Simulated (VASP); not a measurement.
# SnO2 (Pnnm) in VASP: a series of runs

The runs below take SnO2 through single point, with LDA.

Program: VASP 6.6.1. These are calculated values, not measurements. Logs are shortened: lines on timing, memory, paths and dates and some standing lists are left out, and cuts for length are marked.

## Step 1: The cell of the first run

Symmetry: Pnnm, No. 58, orthorhombic system. The conventional cell has a = 4.580 Å, b = 4.866 Å, c = 3.190 Å, α = 90.00°, β = 90.00°, γ = 90.00°. Sn (site symmetry 2/m) has 6 O at 2.05 Å within 2.7 Å. Within 2.7 Å of O (site symmetry m) lie 3 Sn at 2.05 Å and 1 O at 2.59 Å.

## Step 2: Single point, LDA (strain -0.0300 x Voigt [1, -1, 0, 0, 0, 0])

INCAR reads:

```
SYSTEM = SnO2
PREC = Accurate
ENCUT = 520
EDIFF = 1E-7
ISMEAR = 0
SIGMA = 0.05
LREAL = .FALSE.
LASPH = .TRUE.
NELM = 100
ALGO = Normal
ISIF = 2
LWAVE = .FALSE.
LCHARG = .TRUE.
LELF = .TRUE.
LVHAR = .TRUE.
NBANDS = 35
```

KPOINTS reads:

```
Automatic mesh
0
G
  6 6 8
  0 0 0
```

POSCAR reads:

```
SnO2
1.0
    4.5796333314      0.0000000000      0.0000000000
    0.0000000000      4.8659738812      0.0000000000
    0.0000000000      0.0000000000      3.1900194031
Sn O
2 4
Direct
    0.5000000000      0.5000000000      0.5000000000
    0.0000000000      0.0000000000      0.0000000000
    0.3055669669      0.3065721211      0.0000000000
    0.8055669669      0.1934278789      0.5000000000
    0.1944330331      0.8065721211      0.5000000000
    0.6944330331      0.6934278789      0.0000000000
```

Potentials or basis: VASP PAW LDA potentials, release 64 (Sn_d, O).

Started as:

```console
cat potpaw_LDA.64/Sn_d/POTCAR potpaw_LDA.64/O/POTCAR > POTCAR
mpirun -np 1 vasp_std > vasp.out
```

OUTCAR:

```text
SYSTEM = SnO2
   PREC = Accurate
   ENCUT = 520
   EDIFF = 1E-7
   ISMEAR = 0
   LREAL = .FALSE.
   LASPH = .TRUE.
   NELM = 100
   ISIF = 2

 ion  position               nearest neighbor table
   1  0.500  0.500  0.500-   4 2.05   5 2.05   3 2.05   6 2.05   3 2.05   6 2.05   2 3.70   2 3.70
                             2 3.70   2 3.70   2 3.70   2 3.70   2 3.70   2 3.70
   2  0.000  0.000  0.000-   3 2.05   6 2.05   5 2.05   4 2.05   4 2.05   5 2.05   1 3.70   1 3.70
                             1 3.70   1 3.70   1 3.70   1 3.70   1 3.70   1 3.70
   3  0.306  0.307  0.000-   2 2.05   1 2.05   1 2.05
   4  0.806  0.193  0.500-   1 2.05   2 2.05   2 2.05
   5  0.194  0.807  0.500-   1 2.05   2 2.05   2 2.05
   6  0.694  0.693  0.000-   2 2.05   1 2.05   1 2.05

  LATTYP: Found a simple orthorhombic cell.
 ALAT       =     3.1900194031
 B/A-ratio  =     1.4356130019
 C/A-ratio  =     1.5253743838

  Lattice vectors:

 A1 = (   0.0000000000,   0.0000000000,   3.1900194031)
 A2 = (   4.5796333314,   0.0000000000,   0.0000000000)
 A3 = (   0.0000000000,   4.8659738812,   0.0000000000)

Analysis of symmetry for initial positions (statically):
=====================================================================
 Subroutine PRICEL returns:
 Original cell was already a primitive cell.

 Routine SETGRP: Setting up the symmetry group for a
 simple orthorhombic supercell.

 Subroutine GETGRP returns: Found  8 space group operations
 (whereof  4 operations were pure point group operations)
 out of a pool of  8 trial point group operations.

The static configuration has the point symmetry C_2h.
 The point group associated with its full space group is D_2h.

Analysis of symmetry for dynamics (positions and initial velocities):
=====================================================================
 Subroutine PRICEL returns:
 Original cell was already a primitive cell.

 Routine SETGRP: Setting up the symmetry group for a
 simple orthorhombic supercell.

 Subroutine GETGRP returns: Found  8 space group operations
 (whereof  4 operations were pure point group operations)
 out of a pool of  8 trial point group operations.

The dynamic configuration has the point symmetry C_2h.
 The point group associated with its full space group is D_2h.

 Subroutine INISYM returns: Found  8 space group operations
 (whereof  4 operations are pure point group operations),
 and found     1 'primitive' translations

----------------------------------------------------------------------------------------

                                     Primitive cell

  volume of cell :      71.0876
[... 97 lines left out ...]
   EDIFF  = 0.1E-06   stopping-criterion for ELM
   LREAL  =      F    real-space projection
   EDIFFG = 0.1E-05   stopping-criterion for IOM
   NSW    =      0    number of steps for IOM
   IBRION =     -1    ionic relax: 0-MD 1-quasi-New 2-CG
   NFREE  =      0    steps in history (QN), initial steepest desc. (CG)
   ISIF   =      2    stress and relaxation
   ISYM   =      2    0-nonsym 1-usesym 2-fastsym
   POTIM  = 0.5000    time-step for ionic-motion
   TEBEG  =    0.0;   TEEND  =   0.0 temperature during run
   PSTRESS=    0.0 pullay stress
   NELECT =      52.0000    total number of electrons
   NUPDOWN=      -1.0000    fix difference up-down
   EMIN   =  10.00;   EMAX   =-10.00  energy-range for DOS
   EFERMI =   0.00;   METHOD = LEGACY
   ISMEAR =     0;   SIGMA  =   0.05  broadening in eV -4-tet -1-fermi 0-gaus
   EFERMI_NEDOS =   21; number of points for ismear=-14 and -15
   IALGO  =     38    algorithm
   IMIX   =      4    mixing-type and parameters
     AMIX     =   0.40;   BMIX     =  1.00
     AMIX_MAG =   1.60;   BMIX_MAG =  1.00
  volume/ion in A,a.u.               =      11.85        79.95
  Fermi-wavevector in a.u.,A,eV,Ry     =   1.475066  2.787470 29.603809  2.175819
  Thomas-Fermi vector in A             =   2.589760
   LORBIT       =      0    0 simple, 1 ext, 2 COOP (PROOUT), +10 PAW based schemes
   GGA     = CA    functional components
   LHFCALC =     F    Hartree Fock is set to
   AEXX    =    0.0000 exact exchange contribution
   IVDW    =     0    specifies the selected vdW correction
   LEPSILON=     F    determine dielectric tensor
   LRPA    =     F    only Hartree local field effects (RPA)
 non-spin polarized calculation
 Gauss-broadening in eV      SIGMA  =   0.05
  energy-cutoff  :      520.00
  volume of cell :       71.09
 maximum number of plane-waves:      1936
 NGX is ok and might be reduce to    36

 number of electron      52.0000003 magnetization

 Free energy of the ion-electron system (eV)
  ---------------------------------------------------
  ext. energy  EPLUGINS =         0.00000000
  ---------------------------------------------------
  free energy    TOTEN  =       -42.24753346 eV

  energy without entropy =      -42.24753346  energy(sigma->0) =      -42.24753346

 E-fermi :   6.1650     XC(G=0): -11.8375

 val. band max:        5.9535600615   @ k =   0.0000   0.0000   0.0000
 cond. band min:       7.1350221489   @ k =   0.0000   0.0000   0.0000
 fundamental gap:      1.1814620874
 Fermi energy:         6.1649974808

 k-point     1 :       0.0000    0.0000    0.0000
  band No.  band energies     occupation
      1     -15.0642      2.00000
      2     -14.2928      2.00000
      3     -14.0165      2.00000
      4     -13.9991      2.00000
      5     -13.9939      2.00000
      6     -13.9222      2.00000
[... 901 lines left out ...]
     34      18.0470      0.00000
     35      18.3544      0.00000

 [... further k-points ...]
[... 5 lines left out ...]
  --------------------------------------------------------------------------------------
  -------------------------------------------------------------------------------------
  Total        1.4349537     -0.6925583      0.6792473     -0.0000000      0.0000000      0.0000000
  in kB       32.3410911    -15.6089286     15.3089256     -0.0000000      0.0000000      0.0000000
  external PRESSURE =      10.6803627 kB  Pullay stress =       0.0000000 kB

 VOLUME and BASIS-vectors are now :
 -----------------------------------------------------------------------------
  energy-cutoff  :      520.00
  volume of cell :       71.09
      direct lattice vectors                 reciprocal lattice vectors
     4.579633331  0.000000000  0.000000000     0.218358093  0.000000000  0.000000000
     0.000000000  4.865973881  0.000000000     0.000000000  0.205508707  0.000000000
     0.000000000  0.000000000  3.190019403     0.000000000  0.000000000  0.313477717

 POSITION                                       TOTAL-FORCE (eV/Angst)
 -----------------------------------------------------------------------------------
      2.28982      2.43299      1.59501         0.000000      0.000000      0.000000
      0.00000      0.00000      0.00000         0.000000      0.000000      0.000000
      1.39938      1.49177      0.00000        -0.035010      0.019025     -0.000000
      3.68920      0.94122      1.59501        -0.035010     -0.019025     -0.000000
      0.89043      3.92476      1.59501         0.035010      0.019025      0.000000
      3.18025      3.37420      0.00000         0.035010     -0.019025      0.000000
 -----------------------------------------------------------------------------------
    total drift:                                0.000000      0.000000      0.000000

  FREE ENERGIE OF THE ION-ELECTRON SYSTEM (eV)
  ---------------------------------------------------
  free  energy   TOTEN  =       -42.2475334615 eV

  energy  without entropy=      -42.2475334615  energy(sigma->0) =      -42.24753346
```

OSZICAR:

```text
N       E                     dE             d eps       ncg     rms          rms(c)
DAV:   1     0.623999950354E+03    0.62400E+03   -0.25653E+04  6264   0.233E+03
DAV:   2     0.519357250011E+02   -0.57206E+03   -0.53904E+03  5984   0.608E+02
DAV:   3    -0.433952003162E+02   -0.95331E+02   -0.93331E+02  6084   0.207E+02
DAV:   4    -0.483061181712E+02   -0.49109E+01   -0.48739E+01  7159   0.506E+01
DAV:   5    -0.484348945318E+02   -0.12878E+00   -0.12860E+00  7003   0.868E+00    0.159E+01
DAV:   6    -0.423127247987E+02    0.61222E+01   -0.16998E+01  8953   0.646E+01    0.641E+00
DAV:   7    -0.423418954784E+02   -0.29171E-01   -0.19957E+00  6420   0.792E+00    0.320E+00
DAV:   8    -0.422623298073E+02    0.79566E-01   -0.21554E-01  8687   0.429E+00    0.733E-01
DAV:   9    -0.422474062052E+02    0.14924E-01   -0.33712E-02  9257   0.307E+00    0.129E-01
DAV:  10    -0.422475185627E+02   -0.11236E-03   -0.33905E-03  7375   0.478E-01    0.494E-02
DAV:  11    -0.422475329824E+02   -0.14420E-04   -0.14405E-04  9076   0.132E-01    0.207E-02
DAV:  12    -0.422475361102E+02   -0.31278E-05   -0.15302E-05  6680   0.265E-02    0.136E-02
DAV:  13    -0.422475333792E+02    0.27310E-05   -0.91078E-06  8040   0.443E-02    0.158E-03
DAV:  14    -0.422475334615E+02   -0.82299E-07   -0.92410E-07  7616   0.809E-03
   1 F= -.42247533E+02 E0= -.42247533E+02  d E =-.167808E-11
```

stdout:

```text
POSCAR found type information on POSCAR SnO
 POSCAR found :  2 types and       6 ions
 scaLAPACK will be used
 LDA part: xc-table for (Slater(with rela. corr.)+CA(PZ))
 , standard interpolation
 POSCAR, INCAR and KPOINTS ok, starting setup
 FFT: planning ... GRIDC
 FFT: planning ... GRID_SOFT
 FFT: planning ... GRID
 WAVECAR not read
 entering main loop
```

Run time: 56 s. Hardware: 1 thread of Intel Xeon 6975P-C (Granite Rapids), shared host; peak memory 0.26 GiB.

Results:

```
Free energy            : -42.2475 eV
Pressure               : 1.1 GPa
Largest force          : 0.040 eV/Å
Band gap on the k mesh : 1.18 eV
```

Forces on the atoms (eV/Å):
```
Sn   0.000  0.000  0.000
Sn   0.000  0.000  0.000
O   -0.035  0.019  0.000
O   -0.035 -0.019  0.000
O    0.035  0.019  0.000
O    0.035 -0.019  0.000
```

Caveat: the cell differs from its parent crystal (strain -0.0300 x Voigt [1, -1, 0, 0, 0, 0]); spin-orbit coupling is left out, which moves the levels of the heavy elements.

## Step 3: Single point, LDA (strain -0.0450 x Voigt [1, -1, 0, 0, 0, 0])

INCAR reads:

```
SYSTEM = SnO2
PREC = Accurate ; ENCUT = 520
EDIFF = 1E-6 ; ISMEAR = 0
SIGMA = 0.05 ; LREAL = .False.
LASPH = .True. ; NELM = 100
ALGO = Normal ; ISIF = 2
LWAVE = .False. ; LCHARG = .False.
GGA = CA ; NBANDS = 35
```

KPOINTS reads:

```
Automatic mesh
0
Gamma
  6 6 8
  0 0 0
```

POSCAR, as its differences from that of step 2:

```diff
@@ -2,4 +2,4 @@
 1.0
-    4.5796333314      0.0000000000      0.0000000000
-    0.0000000000      4.8659738812      0.0000000000
+    4.5088142593      0.0000000000      0.0000000000
+    0.0000000000      4.9368375785      0.0000000000
     0.0000000000      0.0000000000      3.1900194031
```

Potentials or basis: VASP PAW LDA potentials, release 64 (Sn_d, O).

Started as:

```console
cat potpaw_LDA.64/Sn_d/POTCAR potpaw_LDA.64/O/POTCAR > POTCAR
mpirun -np 1 vasp_std > vasp.out
```

OUTCAR:

```text
SYSTEM = SnO2
   PREC = Accurate
   ENCUT = 520
   EDIFF = 1E-6
   ISMEAR = 0
   LREAL = .False.
   LASPH = .True.
   NELM = 100
   ISIF = 2
   GGA = CA

 ion  position               nearest neighbor table
   1  0.500  0.500  0.500-   4 2.05   5 2.05   3 2.06   6 2.06   3 2.06   6 2.06   2 3.70   2 3.70
                             2 3.70   2 3.70   2 3.70   2 3.70   2 3.70   2 3.70
   2  0.000  0.000  0.000-   3 2.05   6 2.05   5 2.06   4 2.06   4 2.06   5 2.06   1 3.70   1 3.70
                             1 3.70   1 3.70   1 3.70   1 3.70   1 3.70   1 3.70
   3  0.306  0.307  0.000-   2 2.05   1 2.06   1 2.06
   4  0.806  0.193  0.500-   1 2.05   2 2.06   2 2.06
   5  0.194  0.807  0.500-   1 2.05   2 2.06   2 2.06
   6  0.694  0.693  0.000-   2 2.05   1 2.06   1 2.06

  LATTYP: Found a simple orthorhombic cell.
 ALAT       =     3.1900194031
 B/A-ratio  =     1.4134128008
 C/A-ratio  =     1.5475885738

  Lattice vectors:

 A1 = (   0.0000000000,   0.0000000000,   3.1900194031)
 A2 = (   4.5088142593,   0.0000000000,   0.0000000000)
 A3 = (   0.0000000000,   4.9368375785,   0.0000000000)

[... 188 lines left out ...]
 cond. band min:       7.1406829298   @ k =   0.0000   0.0000   0.0000
 fundamental gap:      1.1609124550
 Fermi energy:         6.2015179877

 k-point     1 :       0.0000    0.0000    0.0000
  band No.  band energies     occupation
      1     -15.0396      2.00000
      2     -14.2781      2.00000
      3     -14.0008      2.00000
      4     -13.9834      2.00000
      5     -13.9756      2.00000
      6     -13.9101      2.00000
[... 901 lines left out ...]
     34      17.9772      0.00000
     35      18.5422      0.00000

 [... further k-points ...]

------------------------ aborting loop because EDIFF is reached ----------------------------------------

  FORCE on cell =-STRESS in cart. coord.  units (eV):
  Direction    XX          YY          ZZ          XY          YZ          ZX
  --------------------------------------------------------------------------------------
  -------------------------------------------------------------------------------------
  Total        1.9459269     -1.2651081      0.7497279     -0.0000000      0.0000000      0.0000000
  in kB       43.9068808    -28.5452400     16.9164694     -0.0000000      0.0000000      0.0000000
  external PRESSURE =      10.7593701 kB  Pullay stress =       0.0000000 kB

 VOLUME and BASIS-vectors are now :
 -----------------------------------------------------------------------------
  energy-cutoff  :      520.00
  volume of cell :       71.01
      direct lattice vectors                 reciprocal lattice vectors
     4.508814259  0.000000000  0.000000000     0.221787801  0.000000000  0.000000000
     0.000000000  4.936837578  0.000000000     0.000000000  0.202558821  0.000000000
     0.000000000  0.000000000  3.190019403     0.000000000  0.000000000  0.313477717

 POSITION                                       TOTAL-FORCE (eV/Angst)
 -----------------------------------------------------------------------------------
      2.25441      2.46842      1.59501         0.000000      0.000000      0.000000
      0.00000      0.00000      0.00000         0.000000      0.000000      0.000000
      1.37774      1.51350      0.00000        -0.038957      0.046062     -0.000000
      3.63215      0.95492      1.59501        -0.038957     -0.046062      0.000000
      0.87666      3.98192      1.59501         0.038957      0.046062      0.000000
      3.13107      3.42334      0.00000         0.038957     -0.046062      0.000000
 -----------------------------------------------------------------------------------
    total drift:                                0.000000      0.000000      0.000000

  FREE ENERGIE OF THE ION-ELECTRON SYSTEM (eV)
  ---------------------------------------------------
  free  energy   TOTEN  =       -42.2069467004 eV

  energy  without entropy=      -42.2069467004  energy(sigma->0) =      -42.20694670
```

OSZICAR:

```text
N       E                     dE             d eps       ncg     rms          rms(c)
DAV:   1     0.634570612915E+03    0.63457E+03   -0.25551E+04  6206   0.234E+03
DAV:   2     0.525967361872E+02   -0.58197E+03   -0.54813E+03  6040   0.614E+02
DAV:   3    -0.433198011616E+02   -0.95917E+02   -0.94286E+02  6096   0.209E+02
DAV:   4    -0.482751713853E+02   -0.49554E+01   -0.49210E+01  7089   0.510E+01
DAV:   5    -0.484061744481E+02   -0.13100E+00   -0.13081E+00  7114   0.872E+00    0.159E+01
DAV:   6    -0.422727008343E+02    0.61335E+01   -0.17112E+01  9009   0.647E+01    0.640E+00
DAV:   7    -0.423015754615E+02   -0.28875E-01   -0.19990E+00  6401   0.795E+00    0.320E+00
DAV:   8    -0.422218436081E+02    0.79732E-01   -0.21783E-01  8727   0.431E+00    0.736E-01
DAV:   9    -0.422068194702E+02    0.15024E-01   -0.34321E-02  9300   0.308E+00    0.129E-01
DAV:  10    -0.422069323696E+02   -0.11290E-03   -0.34442E-03  7377   0.489E-01    0.491E-02
DAV:  11    -0.422069461942E+02   -0.13825E-04   -0.14920E-04  9156   0.137E-01    0.203E-02
DAV:  12    -0.422069494993E+02   -0.33050E-05   -0.16673E-05  6682   0.275E-02    0.137E-02
DAV:  13    -0.422069466307E+02    0.28686E-05   -0.95595E-06  7018   0.452E-02    0.159E-03
DAV:  14    -0.422069467004E+02   -0.69695E-07   -0.79436E-07  3565   0.833E-03
   1 F= -.42206947E+02 E0= -.42206947E+02  d E =-.281163E-12
```

Run time: 58 s. Hardware: 1 thread of Intel Xeon 6975P-C (Granite Rapids), shared host; peak memory 0.26 GiB.

What came out:

```yaml
Free_energy: -42.2069 eV
Pressure: 1.1 GPa
Largest_force: 0.060 eV/Å
Band_gap_on_the_k_mesh: 1.16 eV
```

Forces on the atoms (eV/Å):
```
Sn   0.000  0.000  0.000
Sn   0.000  0.000  0.000
O   -0.039  0.046  0.000
O   -0.039 -0.046  0.000
O    0.039  0.046  0.000
O    0.039 -0.046  0.000
```

Caveat: the cell differs from its parent crystal (strain -0.0450 x Voigt [1, -1, 0, 0, 0, 0]); the stress differs along the axes, from -3 to 4 GPa; spin-orbit coupling is left out, which moves the levels of the heavy elements.
